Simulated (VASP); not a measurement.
# HfH3 (P1) in VASP: a series of runs

Runs on HfH3. Level: r2SCAN. Tasks: single point.

Program: VASP 6.6.1. These are calculated values, not measurements. Logs are shortened: lines on timing, memory, paths and dates and some standing lists are left out, and cuts for length are marked.

**1. The cell of the first run**

The typed cell holds 4 atoms: a = 3.712 Å, b = 3.708 Å, c = 3.725 Å, α = 131.16°, β = 132.43°, γ = 70.44°.

**2. Single point, r2SCAN**

The input, POSCAR:

```
HfH3
1.0
   -1.5362500000      1.4918500000      3.0323100000
    1.5263500000     -1.4972300000      3.0300400000
    1.5469200000      1.5078900000     -3.0350200000
Hf H
1 3
Direct
    0.0230400000      0.0166500000      0.0139900000
    0.8191000000      0.2168100000      0.5353800000
    0.3079200000      0.7110900000      0.5817300000
    0.5008700000      0.4713600000      0.9859600000
```

The input, INCAR.step1:

```
PREC = Accurate
ENCUT = 520
ISMEAR = 1
SIGMA = 0.1
LREAL = F
LASPH = T
NELM = 60
NBANDS = 14
GGA = PE
ALGO = Normal
EDIFF = 1E-4
LWAVE = T
LCHARG = F
```

The input, INCAR.step2:

```
PREC = Accurate
ENCUT = 520
EDIFF = 1E-6
ISMEAR = 1
SIGMA = 0.1
LREAL = F
LASPH = T
NELM = 60
ALGO = Normal
ISIF = 2
LWAVE = F
LCHARG = F
METAGGA = R2SCAN
LMIXTAU = T
NBANDS = 14
ISTART = 1
```

The input, KPOINTS:

```
regular mesh
0
Gamma
  6 6 7
```

Potentials or basis: VASP PAW PBE potentials, release 64 (Hf_pv, H).

Launch:

```bash
> cat potpaw_PBE.64/Hf_pv/POTCAR potpaw_PBE.64/H/POTCAR > POTCAR
> cp INCAR.step1 INCAR
> mpirun -np 1 vasp_std > vasp.out
> cp INCAR.step2 INCAR
> mpirun -np 1 vasp_std > vasp.out
```

OUTCAR:

```text
PREC = Accurate
   ENCUT = 520
   EDIFF = 1E-6
   ISMEAR = 1
   LREAL = F
   LASPH = T
   NELM = 60
   ISIF = 2
   METAGGA = R2SCAN
   ISTART = 1

 ion  position               nearest neighbor table
   1  0.023  0.017  0.014-   2 1.96   3 1.96   3 2.02   4 2.09   4 2.10   2 2.15   3 2.18   4 2.19
                             2 2.21   4 2.22   2 2.30
   2  0.819  0.217  0.535-   1 1.96   1 2.15   1 2.21   1 2.30
   3  0.308  0.711  0.582-   1 1.96   1 2.02   1 2.18
   4  0.501  0.471  0.986-   1 2.09   1 2.10   1 2.19   1 2.22

  LATTYP: Found a triclinic cell.
 ALAT       =     5.6544335152
 B/A-ratio  =     0.5305147178
 C/A-ratio  =     1.0721428512
 COS(alpha) =     0.0017966497
 COS(beta)  =     0.5383861349
 COS(gamma) =     0.7986448522

  Lattice vectors:

 A1 = (  -1.5575900000,  -4.5076300000,   3.0377300000)
 A2 = (  -0.0106700000,  -2.9997400000,   0.0027100000)
 A3 = (  -0.0099000000,  -0.0053800000,   6.0623500000)

Analysis of symmetry for initial positions (statically):
=====================================================================
 Subroutine PRICEL returns:
 Original cell was already a primitive cell.

 Routine SETGRP: Setting up the symmetry group for a
 triclinic supercell.

 Subroutine GETGRP returns: Found  1 space group operations
 (whereof  1 operations were pure point group operations)
 out of a pool of  2 trial point group operations.

The static configuration has the point symmetry C_1 .

Analysis of symmetry for dynamics (positions and initial velocities):
=====================================================================
 Subroutine PRICEL returns:
 Original cell was already a primitive cell.

 Routine SETGRP: Setting up the symmetry group for a
 triclinic supercell.

 Subroutine GETGRP returns: Found  1 space group operations
 (whereof  1 operations were pure point group operations)
 out of a pool of  2 trial point group operations.

The dynamic configuration has the point symmetry C_1 .

 Subroutine INISYM returns: Found  1 space group operations
 (whereof  1 operations are pure point group operations),
 and found     1 'primitive' translations

----------------------------------------------------------------------------------------

                                     Primitive cell

  volume of cell :      27.9440

  direct lattice vectors                    reciprocal lattice vectors
    -1.536250000  1.491850000  3.032310000    -0.000889065  0.333514673  0.165247059
     1.526350000 -1.497230000  3.030040000     0.325657968 -0.001008858  0.165483449
     1.546920000  1.507890000 -3.035020000     0.324235342  0.332209672  0.000824304

  length of vectors
     3.712220955  3.708447707  3.725324166     0.372208837  0.365292898  0.464211701

  position of ions in fractional coordinates (direct lattice)
     0.023040000  0.016650000  0.013990000
     0.819100000  0.216810000  0.535380000
     0.307920000  0.711090000  0.581730000
     0.500870000  0.471360000  0.985960000

  ion indices of the primitive-cell ions
   primitive index   ion index
                 1           1
                 2           2
                 3           3
                 4           4

----------------------------------------------------------------------------------------

 KPOINTS: regular mesh

Automatic generation of k-mesh.
 Grid dimensions read from file:
 generate k-points for:    6    6    7

 Generating k-lattice:

  Cartesian coordinates                     Fractional coordinates (reciprocal lattice)
    -0.000148177  0.055585779  0.027541176     0.166666667  0.000000000  0.000000000
     0.054276328 -0.000168143  0.027580575     0.000000000  0.166666667  0.000000000
     0.046319335  0.047458525  0.000117758    -0.000000000  0.000000000  0.142857143

  Length of vectors
     0.062034806  0.060882150  0.066315957

  Shift w.r.t. Gamma in fractional coordinates (k-lattice)
     0.000000000  0.000000000  0.000000000

 Subroutine IBZKPT returns following result:
 ===========================================

 Found    128 irreducible k-points:

 Following reciprocal coordinates:
            Coordinates               Weight
  0.000000  0.000000  0.000000      1.000000
  0.166667 -0.000000  0.000000      2.000000
  0.333333 -0.000000  0.000000      2.000000
  0.500000  0.000000  0.000000      1.000000
  0.000000  0.166667  0.000000      2.000000
  0.166667  0.166667  0.000000      2.000000
[... 16 lines left out ...]
  0.333333 -0.000000  0.142857      2.000000
  0.500000 -0.000000  0.142857      2.000000
 [... further k-points ...]
   k-points           NKPTS =    128   k-points in BZ     NKDIM =    128   number of bands    NBANDS=     14
   number of dos      NEDOS =    301   number of ions     NIONS =      4
   total plane-waves  NPLWV =  21952
   dimension x,y,z NGX =    28 NGY =   28 NGZ =   28
   dimension x,y,z NGXF=    56 NGYF=   56 NGZF=   56
   ions per type =               1   3
   NGX,Y,Z   is equivalent  to a cutoff of  12.54, 12.55, 12.50 a.u.
   NGXF,Y,Z  is equivalent  to a cutoff of  25.08, 25.10, 24.99 a.u.
 SYSTEM =  unknown system
   PREC   = accura    normal or accurate (medium, high low for compatibility)
   ISTART =      1    job   : 0-new  1-cont  2-samecut
   ICHARG =      0    charge: 1-file 2-atom 10-const
   ISPIN  =      1    spin polarized calculation?
   LNONCOLLINEAR =      F non collinear calculations
   LSORBIT =      F    spin-orbit coupling
   LASPH  =      T    aspherical Exc in radial PAW
   ENCUT  =  520.0 eV  38.22 Ry    6.18 a.u.   6.90  6.90  6.93*2*pi/ulx,y,z
   NELM   =     60;   NELMIN=  2; NELMDL=  0     # of ELM steps
   EDIFF  = 0.1E-05   stopping-criterion for ELM
   LREAL  =      F    real-space projection
   EDIFFG = 0.1E-04   stopping-criterion for IOM
   NSW    =      0    number of steps for IOM
   IBRION =     -1    ionic relax: 0-MD 1-quasi-New 2-CG
   NFREE  =      0    steps in history (QN), initial steepest desc. (CG)
   ISIF   =      2    stress and relaxation
   ISYM   =      2    0-nonsym 1-usesym 2-fastsym
   POTIM  = 0.5000    time-step for ionic-motion
   TEBEG  =    0.0;   TEEND  =   0.0 temperature during run
   PSTRESS=    0.0 pullay stress
   NELECT =      13.0000    total number of electrons
   NUPDOWN=      -1.0000    fix difference up-down
   EMIN   =  10.00;   EMAX   =-10.00  energy-range for DOS
   EFERMI =   0.00;   METHOD = LEGACY
   ISMEAR =     1;   SIGMA  =   0.10  broadening in eV -4-tet -1-fermi 0-gaus
   EFERMI_NEDOS =   21; number of points for ismear=-14 and -15
   IALGO  =     38    algorithm
   IMIX   =      4    mixing-type and parameters
     AMIX     =   0.40;   BMIX     =  1.00
     AMIX_MAG =   1.60;   BMIX_MAG =  1.00
  volume/ion in A,a.u.               =       6.99        47.14
  Fermi-wavevector in a.u.,A,eV,Ry     =   1.268508  2.397132 21.893296  1.609112
  Thomas-Fermi vector in A             =   2.401599
   LORBIT       =      0    0 simple, 1 ext, 2 COOP (PROOUT), +10 PAW based schemes
   METAGGA = R2SCAN    functional components
   LHFCALC =     F    Hartree Fock is set to
   AEXX    =    0.0000 exact exchange contribution
   IVDW    =     0    specifies the selected vdW correction
   LEPSILON=     F    determine dielectric tensor
   LRPA    =     F    only Hartree local field effects (RPA)
 non-spin polarized calculation
 Methfessel and Paxton  Order N= 1 SIGMA  =   0.10
  energy-cutoff  :      520.00
  volume of cell :       27.94
 maximum number of plane-waves:       767
   NGX = 13   NGY = 13   NGZ = 13

 number of electron      13.0000000 magnetization

 Free energy of the ion-electron system (eV)
  ---------------------------------------------------
  ext. energy  EPLUGINS =         0.00000000
  ---------------------------------------------------
  free energy    TOTEN  =       -56.29837031 eV

  energy without entropy =      -56.29739541  energy(sigma->0) =      -56.29804534

 E-fermi :   6.0304     XC(G=0): -12.2698

 val. band max:        6.0297203261   @ k =   0.3333   0.1667   0.1429
 cond. band min:       6.0327969972   @ k =   0.3333   0.1667   0.2857
 fundamental gap:      0.0030766711
 Fermi energy:         6.0303502239

 k-point     1 :       0.0000    0.0000    0.0000
  band No.  band energies     occupation
      1     -27.0400      2.00000
      2     -26.6373      2.00000
      3     -26.5564      2.00000
      4      -7.1282      2.00000
      5       1.7832      2.00000
      6       2.8878      2.00000
      7       4.9863      2.00000
      8       6.8392     -0.00000
      9       8.2327      0.00000
     10      10.4573      0.00000
     11      11.3205      0.00000
     12      14.4194      0.00000
     13      16.7409      0.00000
     14      18.7301      0.00000

 k-point     2 :       0.1667   -0.0000    0.0000
  band No.  band energies     occupation
      1     -27.0527      2.00000
      2     -26.7730      2.00000
      3     -26.6219      2.00000
      4      -6.3666      2.00000
      5       1.6693      2.00000
      6       2.3969      2.00000
      7       4.6750      2.00000
      8       7.1131     -0.00000
      9       9.1349      0.00000
     10       9.3051      0.00000
     11      10.9959      0.00000
     12      15.3456      0.00000
     13      16.7406      0.00000
     14      17.6925      0.00000
[... 343 lines left out ...]
      1     -27.3588      2.00000
      2     -27.0569      2.00000
      3     -26.7038      2.00000
      4      -2.5838      2.00000
      5      -1.4272      2.00000
      6       1.7793      2.00000
      7       4.7123      2.00000
      8       8.1000      0.00000
      9       8.5116      0.00000
     10       9.6952      0.00000
     11      12.8468      0.00000
     12      14.5251      0.00000
     13      16.5916      0.00000
     14      16.7425      0.00000

 k-point    24 :       0.5000   -0.0000    0.1429
  band No.  band energies     occupation
      1     -27.2367      2.00000
      2     -27.0676      2.00000
      3     -26.7193      2.00000
      4      -3.4666      2.00000
      5      -0.4872      2.00000
      6       1.5432      2.00000
      7       5.1459      2.00000
      8       7.7282     -0.00000
      9       8.8500      0.00000
     10       9.5168      0.00000
     11      12.3086      0.00000
     12      14.0065      0.00000
     13      16.7396      0.00000
     14      17.6252      0.00000

 [... further k-points ...]

------------------------ aborting loop because EDIFF is reached ----------------------------------------

  FORCE on cell =-STRESS in cart. coord.  units (eV):
  Direction    XX          YY          ZZ          XY          YZ          ZX
  --------------------------------------------------------------------------------------
  -------------------------------------------------------------------------------------
  Total       -0.1244818      1.3657890      0.1869691     -0.0154262     -0.4237374      0.3793616
  in kB       -7.1372042     78.3079216     10.7199282     -0.8844631    -24.2951107     21.7508095
  external PRESSURE =      27.2968819 kB  Pullay stress =       0.0000000 kB

 VOLUME and BASIS-vectors are now :
 -----------------------------------------------------------------------------
  energy-cutoff  :      520.00
  volume of cell :       27.94
      direct lattice vectors                 reciprocal lattice vectors
    -1.536250000  1.491850000  3.032310000    -0.000889065  0.333514673  0.165247059
     1.526350000 -1.497230000  3.030040000     0.325657968 -0.001008858  0.165483449
     1.546920000  1.507890000 -3.035020000     0.324235342  0.332209672  0.000824304

 POSITION                                       TOTAL-FORCE (eV/Angst)
 -----------------------------------------------------------------------------------
      0.01166      0.03054      0.07785        -0.415037      0.766470     -1.055814
     -0.09922      1.70465      1.51582         0.302412     -0.657549      0.244557
      1.51222      0.27189      1.32278         0.024214     -0.520818      0.803438
      1.47520      1.52821     -0.04538         0.088411      0.411897      0.007818
 -----------------------------------------------------------------------------------
    total drift:                               -0.000120     -0.000107     -0.000359

  FREE ENERGIE OF THE ION-ELECTRON SYSTEM (eV)
  ---------------------------------------------------
  free  energy   TOTEN  =       -56.2983703086 eV

  energy  without entropy=      -56.2973954108  energy(sigma->0) =      -56.29804534
```

Run time: 1.7 min. Hardware: 1 thread of Intel Xeon 6975P-C (Granite Rapids), shared host; peak memory 0.2 GiB.

Results:

```
Free energy            : -56.2984 eV
Pressure               : 2.7 GPa
Largest force          : 1.369 eV/Å
Band gap on the k mesh : zero (an odd number of electrons rules out a gap without spin polarisation)
```

Forces on the atoms (eV/Å):
```
Hf  -0.415  0.766 -1.056
H    0.302 -0.658  0.245
H    0.024 -0.521  0.803
H    0.088  0.412  0.008
```

Caveat: the PAW data sets were made with another functional, which shifts forces and pressure a little; spin-orbit coupling is left out, which moves the levels of the heavy elements.

**3. Single point, r2SCAN**

POSCAR: that of step 2 with these lines changed.

```diff
@@ -10,3 +10,3 @@
     0.8191000000      0.2168100000      0.5353800000
-    0.3079200000      0.7110900000      0.5817300000
+    0.3087462353      0.7119174172      0.5817341215
     0.5008700000      0.4713600000      0.9859600000
```

The input, INCAR.step1:

```
SYSTEM = HfH3
PREC = Accurate
ENCUT = 520
ISMEAR = 1
SIGMA = 0.1
LREAL = .FALSE.
LASPH = .TRUE.
NELM = 80
NBANDS = 14
GGA = PE
ALGO = Normal
EDIFF = 1E-4
LWAVE = .TRUE.
LCHARG = .FALSE.
```

The input, INCAR.step2:

```
SYSTEM = HfH3
PREC = Accurate
ENCUT = 520
EDIFF = 1E-6
ISMEAR = 1
SIGMA = 0.1
LREAL = .FALSE.
LASPH = .TRUE.
NELM = 80
ALGO = Normal
ISIF = 2
LWAVE = .FALSE.
LCHARG = .FALSE.
METAGGA = R2SCAN
LMIXTAU = .TRUE.
NBANDS = 14
ISTART = 1
```

The input, KPOINTS:

```
regular mesh
0
G
  6 6 7
  0 0 0
```

Potentials or basis: VASP PAW PBE potentials, release 64 (Hf_pv, H).

Launch:

```bash
> cat potpaw_PBE.64/Hf_pv/POTCAR potpaw_PBE.64/H/POTCAR > POTCAR
> cp INCAR.step1 INCAR
> mpirun -np 1 vasp_std > vasp.out
> cp INCAR.step2 INCAR
> mpirun -np 1 vasp_std > vasp.out
```

It took 1.7 min on 1 thread of Intel Xeon 6975P-C (Granite Rapids), shared host; peak memory 0.2 GiB.

It converged, with:

```yaml
Free_energy: -56.3023 eV
Pressure: 2.7 GPa
Largest_force: 1.361 eV/Å
Band_gap_on_the_k_mesh: zero (an odd number of electrons rules out a gap without spin polarisation)
```

Forces on the atoms (eV/Å):
```
Hf  -0.413  0.772 -1.042
H    0.302 -0.658  0.244
H    0.022 -0.524  0.784
H    0.089  0.410  0.013
```

Stress tensor (GPa, compression positive):
```
-0.81 -0.09  2.19
-0.09  7.78 -2.38
 2.19 -2.38  1.01
```

Levels at points of the mesh, in eV from the Fermi level:
```csv
k point,band 4,band 5,band 6,band 7,band 8,band 9,band 10,band 11
"(0.00, 0.00, 0.00)",-13.16,-4.25,-3.13,-1.06,0.81,2.20,4.43,5.30
"(0.50, 0.00, 0.00)",-8.72,-7.58,-3.61,-1.22,0.78,2.73,3.09,7.24
"(0.00, 0.50, 0.00)",-9.06,-7.72,-2.73,-1.91,1.14,2.80,3.44,6.71
"(0.50, 0.50, 0.00)",-8.51,-7.61,-4.99,1.26,1.43,3.50,5.11,6.41
```

Caveat: the PAW data sets were made with another functional, which shifts forces and pressure a little; spin-orbit coupling is left out, which moves the levels of the heavy elements.

**4. Single point, r2SCAN**

POSCAR: that of step 3 with these lines changed.

```diff
@@ -10,3 +10,3 @@
     0.8191000000      0.2168100000      0.5353800000
-    0.3087462353      0.7119174172      0.5817341215
+    0.3070937647      0.7102625828      0.5817258785
     0.5008700000      0.4713600000      0.9859600000
```

The input, INCAR.step1:

```
  PREC = Accurate
  ENCUT = 520
  ISMEAR = 1
  SIGMA = 0.1
  LREAL = False
  LASPH = True
  NELM = 80
  NBANDS = 14
  GGA = PE
  ALGO = Normal
  EDIFF = 1E-4
  LWAVE = True
  LCHARG = False
```

The input, INCAR.step2:

```
  PREC = Accurate
  ENCUT = 520
  EDIFF = 1E-6
  ISMEAR = 1
  SIGMA = 0.1
  LREAL = False
  LASPH = True
  NELM = 80
  ALGO = Normal
  ISIF = 2
  LWAVE = False
  LCHARG = False
  METAGGA = R2SCAN
  LMIXTAU = True
  NBANDS = 14
  ISTART = 1
```

The input, KPOINTS:

```
Automatic mesh
0
Gamma
  6 6 7
```

Launch:

```bash
> cat potpaw_PBE.64/Hf_pv/POTCAR potpaw_PBE.64/H/POTCAR > POTCAR
> cp INCAR.step1 INCAR
> mpirun -np 1 vasp_std > vasp.out
> cp INCAR.step2 INCAR
> mpirun -np 1 vasp_std > vasp.out
```

Run time: 1.7 min. Hardware: 1 thread of Intel Xeon 6975P-C (Granite Rapids), shared host; peak memory 0.19 GiB.

It converged, with:

| Item | Value |
| --- | --- |
| Free energy | -56.2943 eV |
| Pressure | 2.8 GPa |
| Largest force | 1.378 eV/Å |
| Band gap on the k mesh | zero (an odd number of electrons rules out a gap without spin polarisation) |

Forces in eV/Å, atoms in the order of the input:
```
Hf  -0.417  0.761 -1.070
H    0.303 -0.658  0.245
H    0.027 -0.517  0.822
H    0.088  0.414  0.002
```

Stress tensor (GPa, compression positive):
```
-0.62 -0.08  2.16
-0.08  7.88 -2.47
 2.16 -2.47  1.13
```

Levels at points of the mesh, in eV from the Fermi level:
| k point | band 5 | band 6 | band 7 | band 8 | band 9 | band 10 |
| --- | --- | --- | --- | --- | --- | --- |
| (0.00, 0.00, 0.00) | -4.24 | -3.16 | -1.03 | 0.81 | 2.21 | 4.43 |
| (0.50, 0.00, 0.00) | -7.57 | -3.63 | -1.19 | 0.79 | 2.74 | 3.09 |
| (0.00, 0.50, 0.00) | -7.73 | -2.73 | -1.89 | 1.14 | 2.80 | 3.44 |
| (0.50, 0.50, 0.00) | -7.61 | -4.98 | 1.27 | 1.44 | 3.50 | 5.10 |

Caveat: the PAW data sets were made with another functional, which shifts forces and pressure a little; spin-orbit coupling is left out, which moves the levels of the heavy elements.
